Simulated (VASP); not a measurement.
Input of a VASP 6.6.1 run:

The input INCAR:

```
SYSTEM = ZnS
PREC = Accurate ; ENCUT = 520
EDIFF = 1E-6 ; ISMEAR = -1
SIGMA = 0.02 ; LREAL = .False.
LASPH = .True. ; NELM = 80
ALGO = Normal ; ISIF = 2
LWAVE = .False. ; LCHARG = .False.
GGA = PE ; IBRION = 2
NSW = 80 ; EDIFFG = -0.02
KPAR = 4
```

Contents of KPOINTS:

```
regular mesh
0
Gamma
  13 13 7
  0 0 0
```

File POSCAR:

```
ZnS
1.0
    3.8227000000      0.0000000000      0.0000000000
   -1.9113500000      3.3105553110      0.0000000000
    0.0000000000      0.0000000000      6.2607000000
Zn S
2 2
Direct
    0.3333333333      0.6666666667      0.0000000000
    0.6666666667      0.3333333333      0.5000000000
    0.3333333333      0.6666666667      0.3748000000
    0.6666666667      0.3333333333      0.8748000000
```

Potentials or basis: VASP PAW PBE potentials, release 64 (Zn, S).

Launch:

```sh
$ cat potpaw_PBE.64/Zn/POTCAR potpaw_PBE.64/S/POTCAR > POTCAR
$ mpirun -np 4 vasp_std > vasp.out
```

Question: What does it give for the band gap on the k mesh?

Answer: 2.17 eV.

Stress tensor (GPa, compression positive):
```
1.47 0.00 0.00
0.00 1.47 0.00
0.00 0.00 1.61
```

Caveat: the relaxation stopped at its first step, so nothing moved. A k mesh can miss the band edges.

Time and hardware: the PBE relaxation behind this (4 atoms in its input) needed 64 s of wall time on 4 MPI ranks of AMD EPYC 7R43 (Zen 3). The host was shared with other jobs.
